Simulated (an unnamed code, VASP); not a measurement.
**Two plane-wave programs on CdSe**

```
Cd Se
1.0
     4.38302    0.00000    0.00000
    -2.19151    3.79580    0.00000
     0.00000    0.00000    7.15550
Cd Se
2 2
Cartesian
  0.0000 2.5305 0.0332
  2.1915 1.2653 3.6109
  0.0000 2.5305 2.7217
  2.1915 1.2653 6.2994
```

Alike in both runs: functional PBE; k mesh 12 × 12 × 6; occupations gaussian, width 0.02 eV; no spin polarisation.

The unnamed code relaxed the structure, and its values are those at the end. VASP's run is a single point on that final structure, the one shown.

|  | VASP | unnamed code |
| --- | --- | --- |
| version | VASP 6.6.1 | unnamed code |
| potentials or method | VASP PAW PBE potentials, release 64 (Cd, Se) | scalar-relativistic, plane waves, PAW |
| plane-wave cutoff (eV) | 500 | 420 |
| valence electrons in the cell | 36 | 72 |

VASP gave:

| Quantity | Value |
| --- | --- |
| gap on the k mesh at the Fermi level (eV) | 0.54 |
| least direct gap on the mesh (eV) | 0.54 |
| pressure (GPa) | 0.2 |

Q: Which values does the unnamed code return?

A: gap on the k mesh at the Fermi level (eV): 0.54; least direct gap on the mesh (eV): 0.54; pressure (GPa): 0.0.

VASP's potentials hold 36 valence electrons a cell and the unnamed code's 72, so a difference there can come from the potentials and not from the codes.

How long it took:

|  | unnamed code | VASP |
| --- | --- | --- |
| wall time | 128 s | not given |
| run on | 2 threads | 1 core |
| processor | Arm Neoverse V1 | virtual AMD Turin |
| launch command | `dft run input.yaml --threads 2 --pin off --max-ram 5120MiB --backend cpu --events-out ev --progress --plain --runs-dir out` | `mpirun -np 1 vasp_std > vasp.out` |

Each run was timed once on a shared host, so it is rough. The unnamed code's time covers its whole relaxation, of 6 steps. The unnamed code was a development build.
